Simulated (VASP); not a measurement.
A run of VASP 6.6.1:

Contents of INCAR:

```
ALGO = Normal
EDIFF = 1E-6
ENCUT = 600
GGA = PE
GGA_COMPAT = False
ISIF = 2
ISMEAR = 0
IVDW = 13
LASPH = True
LCHARG = True
LELF = True
LREAL = False
LVHAR = True
LWAVE = False
NBANDS = 15
NELM = 120
PREC = Accurate
SIGMA = 0.01
```

The input KPOINTS:

```
k-points
0
Gamma
  6 6 6
```

Contents of POSCAR:

```
SrO
1.0
    0.0000000000      2.5809588952      2.5809588952
    2.5809588952      0.0000000000      2.5809588952
    2.5809588952      2.5809588952      0.0000000000
Sr O
1 1
Direct
    0.5000000000      0.5000000000      0.5000000000
    0.0000000000      0.0000000000      0.0000000000
```

Potentials or basis: VASP PAW PBE potentials, release 64 (Sr_sv, O).

Launch:

```sh
$ cat potpaw_PBE.64/Sr_sv/POTCAR potpaw_PBE.64/O/POTCAR > POTCAR
$ mpirun -np 1 vasp_std > vasp.out
```

Hardware: 1 thread of Intel Xeon 8481C, on a shared host.

Question: How long does it take, and how much memory?

Answer: Run time: 16 s on 1 thread of Intel Xeon 8481C, with other jobs on the host, peak memory 0.17 GiB. Counts: scf iterations 13, k points 16.
